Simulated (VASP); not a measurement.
InBiO2, 4 atoms in the cell. The structure is monoclinic, space group C2/m (No. 12). Conventional cell: a = 6.005 Å, b = 3.197 Å, c = 7.225 Å, α = 90.00°, β = 109.24°, γ = 90.00°. Within 3.0 Å of In (site symmetry 2/m) lie 6 O at 2.23 to 2.26 Å. Bi (site symmetry 2/m) has 6 O at 2.77 to 3.65 Å and 6 Bi at 3.20 to 3.40 Å and 2 In at 3.61 Å within 3.7 Å. O (site symmetry m) has 3 In at 2.23 to 2.26 Å and 2 Bi at 2.77 Å and 2 O at 2.94 Å within 3.0 Å. The cell was generated, and may not be a known phase.

* Program: VASP 6.6.1
* Task: single point
* Functional: PBE
* Potentials or basis: VASP PAW PBE potentials, release 64 (In_d, Bi_d, O)
* Cutoff: 600 eV
* k mesh: 5 × 5 × 3
* Occupations: gaussian, width 0.15 eV
* Spin: no spin polarisation
* Dipole correction: no
* Further INCAR settings: ALGO = Normal; EDIFF = 1e-06; NBANDS = 28

Potentials or basis: VASP PAW PBE potentials, release 64 (In_d, Bi_d, O).

The run is started by

```bash
$ cat potpaw_PBE.64/In_d/POTCAR potpaw_PBE.64/Bi_d/POTCAR potpaw_PBE.64/O/POTCAR > POTCAR
$ mpirun -np 1 vasp_std > vasp.out
```

Hardware: 1 thread of Intel Xeon 8481C (shared host).

Q: How long does it take, and how much memory?

A: Run time: 72 s on 1 thread of Intel Xeon 8481C, with other jobs on the host, peak memory 0.24 GiB. Counts: scf iterations 13, k points 24.
